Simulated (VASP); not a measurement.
# HgTe (C2) in VASP: single point with PBEsol

Aim: the single point of HgTe with PBEsol.

Program: VASP 6.6.1. These are calculated values, not measurements. Logs are shortened: lines on timing, memory, paths and dates and some standing lists are left out, and cuts for length are marked.

## 1. The cell of the first run

The structure is monoclinic, space group C2 (No. 5). The conventional cell has a = 6.010 Å, b = 6.054 Å, c = 4.247 Å, α = 90.00°, β = 133.88°, γ = 90.00°. Hg (site symmetry 2) has 6 Te at 2.97 to 3.09 Å within 3.9 Å. Te (site symmetry 2) has 6 Hg at 2.97 to 3.09 Å within 3.9 Å.

## 2. Single point, PBEsol (strained and its atoms moved)

Contents of INCAR:

```
PREC = Accurate
ENCUT = 520
EDIFF = 1E-7
ISMEAR = 0
SIGMA = 0.1
LREAL = False
LASPH = True
NELM = 100
ALGO = Normal
ISIF = 2
LWAVE = False
LCHARG = False
GGA = PS
NBANDS = 16
```

Contents of KPOINTS:

```
Automatic mesh
0
Gamma
  10 10 10
```

Contents of POSCAR:

```
HgTe
1.0
    0.0300018908      3.0046508946      3.0268369082
    3.0618852708      0.0300018908      3.0268369082
    3.0918871616      3.0346527854      0.0000000000
Hg Te
1 1
Direct
   -0.0048746928     -0.0048746928      0.0048746928
    0.5048746928      0.5048746928      0.4951253072
```

Potentials or basis: VASP PAW PBE potentials, release 64 (Hg, Te).

Started as:

```bash
$ cat potpaw_PBE.64/Hg/POTCAR potpaw_PBE.64/Te/POTCAR > POTCAR
$ mpirun -np 1 vasp_std > vasp.out
```

OUTCAR:

```text
PREC = Accurate
   ENCUT = 520
   EDIFF = 1E-7
   ISMEAR = 0
   LREAL = False
   LASPH = True
   NELM = 100
   ISIF = 2
   GGA = PS

 ion  position               nearest neighbor table
   1  0.995  0.995  0.005-   2 2.97   2 3.01   2 3.01   2 3.06   2 3.06   2 3.09
   2  0.505  0.505  0.495-   1 2.97   1 3.01   1 3.01   1 3.06   1 3.06   1 3.09

  LATTYP: Found a base centered monoclinic cell.
 ALAT       =     6.0096013551
 B/A-ratio  =     1.0073336747
 C/A-ratio  =     0.7067777614
 COS(beta)  =    -0.6931751109

  Lattice vectors:

 A1 = (  -0.0300018908,  -3.0046508946,  -3.0268369082)
 A2 = (  -0.0300018908,  -3.0046508946,   3.0268369082)
 A3 = (  -3.0318833800,   2.9746490038,   0.0000000000)

Analysis of symmetry for initial positions (statically):
=====================================================================
 Subroutine PRICEL returns:
 Original cell was already a primitive cell.

 Routine SETGRP: Setting up the symmetry group for a
 base centered monoclinic supercell.

 Subroutine GETGRP returns: Found  2 space group operations
 (whereof  2 operations were pure point group operations)
 out of a pool of  4 trial point group operations.

The static configuration has the point symmetry C_2 .

Analysis of symmetry for dynamics (positions and initial velocities):
=====================================================================
 Subroutine PRICEL returns:
 Original cell was already a primitive cell.

 Routine SETGRP: Setting up the symmetry group for a
 base centered monoclinic supercell.

 Subroutine GETGRP returns: Found  2 space group operations
 (whereof  2 operations were pure point group operations)
 out of a pool of  4 trial point group operations.

The dynamic configuration has the point symmetry C_2 .

 Subroutine INISYM returns: Found  2 space group operations
 (whereof  2 operations are pure point group operations),
 and found     1 'primitive' translations

----------------------------------------------------------------------------------------

                                     Primitive cell

  volume of cell :      55.6877

  direct lattice vectors                    reciprocal lattice vectors
     0.030001891  3.004650895  3.026836908    -0.164944779  0.168055682  0.165188946
[... 81 lines left out ...]
   LNONCOLLINEAR =      F non collinear calculations
   LSORBIT =      F    spin-orbit coupling
   LASPH  =      T    aspherical Exc in radial PAW
   ENCUT  =  520.0 eV  38.22 Ry    6.18 a.u.   7.93  8.01  8.06*2*pi/ulx,y,z
   NELM   =    100;   NELMIN=  2; NELMDL= -5     # of ELM steps
   EDIFF  = 0.1E-06   stopping-criterion for ELM
   LREAL  =      F    real-space projection
   EDIFFG = 0.1E-05   stopping-criterion for IOM
   NSW    =      0    number of steps for IOM
   IBRION =     -1    ionic relax: 0-MD 1-quasi-New 2-CG
   NFREE  =      0    steps in history (QN), initial steepest desc. (CG)
   ISIF   =      2    stress and relaxation
   ISYM   =      2    0-nonsym 1-usesym 2-fastsym
   POTIM  = 0.5000    time-step for ionic-motion
   TEBEG  =    0.0;   TEEND  =   0.0 temperature during run
   PSTRESS=    0.0 pullay stress
   NELECT =      18.0000    total number of electrons
   NUPDOWN=      -1.0000    fix difference up-down
   EMIN   =  10.00;   EMAX   =-10.00  energy-range for DOS
   EFERMI =   0.00;   METHOD = LEGACY
   ISMEAR =     0;   SIGMA  =   0.10  broadening in eV -4-tet -1-fermi 0-gaus
   EFERMI_NEDOS =   21; number of points for ismear=-14 and -15
   IALGO  =     38    algorithm
   IMIX   =      4    mixing-type and parameters
     AMIX     =   0.40;   BMIX     =  1.00
     AMIX_MAG =   1.60;   BMIX_MAG =  1.00
  volume/ion in A,a.u.               =      27.84       187.90
  Fermi-wavevector in a.u.,A,eV,Ry     =   1.123516  2.123137 17.174467  1.262288
  Thomas-Fermi vector in A             =   2.260182
   LORBIT       =      0    0 simple, 1 ext, 2 COOP (PROOUT), +10 PAW based schemes
   GGA     = PS    functional components
   LHFCALC =     F    Hartree Fock is set to
   AEXX    =    0.0000 exact exchange contribution
   IVDW    =     0    specifies the selected vdW correction
   LEPSILON=     F    determine dielectric tensor
   LRPA    =     F    only Hartree local field effects (RPA)
 non-spin polarized calculation
 Gauss-broadening in eV      SIGMA  =   0.10
  energy-cutoff  :      520.00
  volume of cell :       55.69
 maximum number of plane-waves:      1520
   NGX = 15   NGY = 17   NGZ = 17

 number of electron      17.9999999 magnetization

 Free energy of the ion-electron system (eV)
  ---------------------------------------------------
  ext. energy  EPLUGINS =         0.00000000
  ---------------------------------------------------
  free energy    TOTEN  =        -4.21104496 eV

  energy without entropy =       -4.20826805  energy(sigma->0) =       -4.20965651

 E-fermi :   4.4081     XC(G=0): -10.1334

 val. band max:        4.3940011826   @ k =   0.0000   0.1000   0.5000
 cond. band min:       4.4538493353   @ k =  -0.3000  -0.0000   0.2000
 fundamental gap:      0.0598481527
 Fermi energy:         4.4080864362

 k-point     1 :       0.0000    0.0000    0.0000
  band No.  band energies     occupation
      1      -7.7559      2.00000
      2      -2.3174      2.00000
      3      -2.2885      2.00000
      4      -2.2647      2.00000
      5      -2.2338      2.00000
      6      -2.2189      2.00000
[... 433 lines left out ...]
      3      -2.3418      2.00000
      4      -2.2727      2.00000
      5      -2.0537      2.00000
      6      -2.0389      2.00000
[... 8 lines left out ...]
     15      16.3583      0.00000
     16      16.6097      0.00000

 [... further k-points ...]

------------------------ aborting loop because EDIFF is reached ----------------------------------------

  FORCE on cell =-STRESS in cart. coord.  units (eV):
  Direction    XX          YY          ZZ          XY          YZ          ZX
  --------------------------------------------------------------------------------------
  -------------------------------------------------------------------------------------
  Total       -0.7599025     -0.2771030     -0.4056146     -0.1164178      0.0000000      0.0000000
  in kB      -21.8629621     -7.9724614    -11.6698337     -3.3494266      0.0000000      0.0000000
  external PRESSURE =     -13.8350857 kB  Pullay stress =       0.0000000 kB

 VOLUME and BASIS-vectors are now :
 -----------------------------------------------------------------------------
  energy-cutoff  :      520.00
  volume of cell :       55.69
      direct lattice vectors                 reciprocal lattice vectors
     0.030001891  3.004650895  3.026836908    -0.164944779  0.168055682  0.165188946
     3.061885271  0.030001891  3.026836908     0.164944779 -0.168055682  0.165188946
     3.091887162  3.034652785  0.000000000     0.161683348  0.164794251 -0.165188946

 POSITION                                       TOTAL-FORCE (eV/Angst)
 -----------------------------------------------------------------------------------
      3.09189      3.03465      6.02416         0.000000      0.000000      0.125448
      3.09189      3.03465      3.05635        -0.000000     -0.000000     -0.125448
 -----------------------------------------------------------------------------------
    total drift:                                0.000000      0.000000      0.000069

  FREE ENERGIE OF THE ION-ELECTRON SYSTEM (eV)
  ---------------------------------------------------
  free  energy   TOTEN  =        -4.2110449641 eV

  energy  without entropy=       -4.2082680476  energy(sigma->0) =       -4.20965651
```

OSZICAR:

```text
N       E                     dE             d eps       ncg     rms          rms(c)
DAV:   1     0.103899451376E+03    0.10390E+03   -0.82523E+03  9088   0.998E+02
DAV:   2    -0.109294935362E+01   -0.10499E+03   -0.97636E+02 10664   0.231E+02
DAV:   3    -0.440932138638E+01   -0.33164E+01   -0.32995E+01 11064   0.424E+01
DAV:   4    -0.443218065743E+01   -0.22859E-01   -0.22858E-01 12128   0.335E+00
DAV:   5    -0.443247243175E+01   -0.29177E-03   -0.29177E-03 11688   0.315E-01    0.767E+00
DAV:   6    -0.421917587208E+01    0.21330E+00   -0.44584E-01 11216   0.878E+00    0.598E+00
DAV:   7    -0.421293697597E+01    0.62389E-02   -0.65329E-02 10688   0.177E+00    0.221E+00
DAV:   8    -0.421123412118E+01    0.17029E-02   -0.54317E-03 10456   0.842E-01    0.495E-01
DAV:   9    -0.421103453560E+01    0.19959E-03   -0.42512E-04 11832   0.212E-01    0.451E-02
DAV:  10    -0.421104229285E+01   -0.77572E-05   -0.43214E-05 10984   0.568E-02    0.317E-02
DAV:  11    -0.421104504388E+01   -0.27510E-05   -0.46024E-06 11584   0.153E-02    0.131E-02
DAV:  12    -0.421104496407E+01    0.79810E-07   -0.61075E-07 10416   0.549E-03
   1 F= -.42110450E+01 E0= -.42096565E+01  d E =-.277692E-02
```

stdout:

```text
POSCAR found type information on POSCAR HgTe
 POSCAR found :  2 types and       2 ions
 scaLAPACK will be used
 -----------------------------------------------------------------------------
|                                                                             |
|                                                                             |
|     You enforced a specific xc type in the INCAR file but a different       |
|     I HOPE YOU KNOW WHAT YOU ARE DOING!                                     |
|                                                                             |
 -----------------------------------------------------------------------------

 LDA part: xc-table for (Slater+PW92), standard interpolation
 POSCAR, INCAR and KPOINTS ok, starting setup
 FFT: planning ... GRIDC
 FFT: planning ... GRID_SOFT
 FFT: planning ... GRID
 WAVECAR not read
 entering main loop
```

Wall time 1.9 min (1 thread of Intel Xeon 6975P-C, shared host); peak memory 0.39 GiB.

Results:

```yaml
Free_energy: -4.2110 eV
Pressure: -1.4 GPa
Largest_force: 0.125 eV/Å
Band_gap_on_the_k_mesh: zero (band 9 reaches 4.81 eV, above the bottom of band 10 at 2.12 eV)
```

Forces on the atoms (eV/Å):
```
Hg   0.000  0.000  0.125
Te   0.000  0.000 -0.125
```

Caveat: the cell differs from its parent crystal (strained and its atoms moved); the PAW data sets were made with another functional, which shifts forces and pressure a little; spin-orbit coupling is left out, which moves the levels of the heavy elements.
